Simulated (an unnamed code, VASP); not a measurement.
## Sn2As in VASP and in the unnamed code

Contents of INCAR:

```
SYSTEM = Sn2As
PREC = Accurate
ENCUT = 520
EDIFF = 1E-6
ISMEAR = 0
SIGMA = 0.1
LREAL = .FALSE.
LASPH = .TRUE.
NELM = 100
ALGO = Normal
ISIF = 2
LWAVE = .FALSE.
LCHARG = .FALSE.
GGA = PE
NBANDS = 24
```

File KPOINTS:

```
regular mesh
0
G
  6 6 6
  0 0 0
```

Contents of POSCAR:

```
Sn2As
1.0
    4.8785041800      0.0000000000      0.0000000000
   -2.4392520900      4.2249085500      0.0000000000
    0.0000000000      0.0000000000      3.6367923600
Sn As
2 1
Direct
    0.3333333300      0.6666666700      0.5000000000
    0.6666666700      0.3333333300      0.5000000000
    0.0000000000      0.0000000000      0.0000000000
```

Input for the unnamed code:

```yaml
crystal:
  lattice:
    - [4.87850418, 0.0, 0.0]
    - [-2.43925209, 4.22490855, 0.0]
    - [0.0, 0.0, 3.63679236]
  atoms:
    - { symbol: Sn, position: [0.33333333, 0.66666667, 0.5] }
    - { symbol: Sn, position: [0.66666667, 0.33333333, 0.5] }
    - { symbol: As, position: [0.0, 0.0, 0.0] }
basis:
  ecutwfc: 420
kpoints:
  mp_grid: { grid: [6, 6, 6] }
hamiltonian:
  xc: pbe
scf:
  occupations: { method: gaussian, width: 0.1 }
  lower_state_search: "off"
output:
  forces: true
  stress: true
  eigenvalues: true
```

Change from the starting cell: species swapped into the EuHg2 type (P6/mmm, No. 191).

Alike in both runs: task single point; functional PBE; k mesh 6 × 6 × 6; occupations gaussian, width 0.1 eV; no spin polarisation.

|  | VASP | unnamed code |
| --- | --- | --- |
| version | VASP 6.6.1 | unnamed code |
| potentials or method | VASP PAW PBE potentials, release 64 (Sn_d, As) | scalar-relativistic, plane waves, PAW |
| plane-wave cutoff (eV) | 520 | 420 |
| valence electrons in the cell | 33 | 43 |

|  | VASP | unnamed code | unnamed code less VASP |
| --- | --- | --- | --- |
| gap on the k mesh at the Fermi level (eV) | none | none | - |
| pressure (GPa) | 3.4 | 3.5 | +0.05 |
| traceless stress, the component that is largest in VASP (GPa) | -5.23 | -5.24 | -0.008 |

A gap of «none» marks a metal or a gap that the smearing closes. VASP's potentials hold 33 valence electrons a cell and the unnamed code's 43, so a difference there can come from the potentials and not from the codes.

How long it took:

- unnamed code: 6 s of wall time on 1 thread of an Intel Xeon at 2.5 GHz (Skylake/Cascade Lake), started by `dft run input.yaml --threads 1 --pin off --max-ram 2560MiB --backend cpu --events-out ev --progress --plain --runs-dir out`.

Each time is that of a single run on a shared host, so it is rough. A time includes anything else that the run computed. The unnamed code was a development build.
